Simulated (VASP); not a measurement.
ZrB2:

```
Zr B
1.0
     3.17000    0.00000    0.00000
    -1.58500    2.74530    0.00000
     0.00000    0.00000    3.53300
Zr B
1 2
Direct
  0.00000 0.00000 0.00000
  0.33333 0.66667 0.50000
  0.66667 0.33333 0.50000
```

Base run:

- Program: VASP 6.6.1
- Functional: PBEsol
- Potentials or basis: VASP PAW PBE potentials, release 64 (Zr_sv, B)
- Cutoff: 500 eV
- k mesh: 10 × 10 × 8
- Occupations: fermi-dirac, width 0.1 eV
- Spin: no spin polarisation

Its results: band gap on the k mesh zero (bands 9 and 10 overlap by 0.80 eV); pressure -3.7 GPa.

Task: The run is repeated on the same cell with these changes: functional from PBEsol to LDA; potentials or basis from VASP PAW PBE potentials, release 64 (Zr_sv, B) to VASP PAW LDA potentials, release 64 (Zr_sv, B). What comes out?

Result: Band gap on the k mesh zero (bands 9 and 10 overlap by 0.80 eV); pressure -8.3 GPa.

Caveats: the cell stands under tension; the PAW data sets were made with another functional, which shifts forces and pressure a little (at least some runs).

Wall times with 3 atoms in the input: LDA single point, 18 s; PBEsol single point, 20 s. They ran on one MPI rank of Intel Xeon 8481C. Launch command: `mpirun -np 1 vasp_std > vasp.out`. Each time covers all that its run computed. The hosts were shared with other jobs, which can slow a run.
